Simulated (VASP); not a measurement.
A run of VASP 6.6.1 is set up as follows.

The input POSCAR:

```
B5H9
1.0
   -3.6229682900      3.6229682900      2.6550364400
    3.6229682900     -3.6229682900      2.6550364400
    3.6229682900      3.6229682900     -2.6550364400
B H
5 9
Direct
    0.2303706200      0.2303706200      0.0000000000
    0.1933508700      0.0189337500      0.1744171200
    0.8445166300      0.0189337500      0.8255828800
    0.0189337500      0.1933508700      0.1744171200
    0.0189337500      0.8445166300      0.8255828800
    0.4531173700      0.4531173700      0.0000000000
    0.3811923600      0.0446660000      0.3365263600
    0.7081396400      0.0446660000      0.6634736400
    0.0446660000      0.3811923600      0.3365263600
    0.0446660000      0.7081396400      0.6634736400
    0.9812044700      0.7183520300      0.0000000000
    0.7183520300      0.9812044700      0.0000000000
    0.7183520300      0.7183520300      0.7371475600
    0.9812044700      0.9812044700      0.2628524400
```

File INCAR.step1:

```
PREC = Accurate ; ENCUT = 520
ISMEAR = -1 ; SIGMA = 0.05
LREAL = False ; LASPH = True
NELM = 100 ; NBANDS = 25
GGA = PE ; ALGO = Normal
EDIFF = 1E-4 ; LWAVE = True
LCHARG = False
```

Contents of INCAR.step2:

```
PREC = Accurate ; ENCUT = 520
EDIFF = 1E-8 ; ISMEAR = -1
SIGMA = 0.05 ; LREAL = False
LASPH = True ; NELM = 100
ALGO = Normal ; ISIF = 2
LWAVE = False ; LCHARG = False
METAGGA = R2SCAN ; LMIXTAU = True
LEFG = True ; NBANDS = 25
ISTART = 1
```

KPOINTS

```
regular mesh
0
Gamma
  7 7 7
```

Potentials or basis: VASP PAW PBE potentials, release 64 (B, H).

Launch:

```bash
$ cat potpaw_PBE.64/B/POTCAR potpaw_PBE.64/H/POTCAR > POTCAR
$ cp INCAR.step1 INCAR
$ mpirun -np 1 vasp_std > vasp.out
$ cp INCAR.step2 INCAR
$ mpirun -np 1 vasp_std > vasp.out
```

Question: Estimate the largest force.

Answer: 0.011 eV/Å.

Question: Predict the band gap on the k mesh.

Answer: 6.13 eV (least direct gap 6.32 eV).

Question: Predict the pressure.

Answer: -0.1 GPa.

Forces in eV/Å, atoms in the order of the input:
```
B    0.000  0.000 -0.010
B    0.000 -0.002  0.008
B    0.000  0.002  0.008
B   -0.002  0.000  0.008
B    0.002  0.000  0.008
H    0.000  0.000 -0.001
H    0.000  0.010 -0.005
H    0.000 -0.010 -0.005
H    0.010  0.000 -0.005
H   -0.010  0.000 -0.005
H   -0.004  0.004 -0.001
H    0.004 -0.004 -0.001
H   -0.004 -0.004 -0.001
H    0.004  0.004 -0.001
```

Caveat: without QUAD_EFG the Cq values of the log hold for a quadrupole moment of 1 mb, not for the nuclei; the PAW data sets were made with another functional, which shifts forces and pressure a little; an odd mesh through Γ misses points on the zone boundary, where band edges can lie.

Timing: the VASP run behind this (14 atoms in its input) took 8.2 min (wall time) on one MPI rank of Intel Xeon 6975P-C (Granite Rapids). The host was shared with other jobs, which can slow a run.
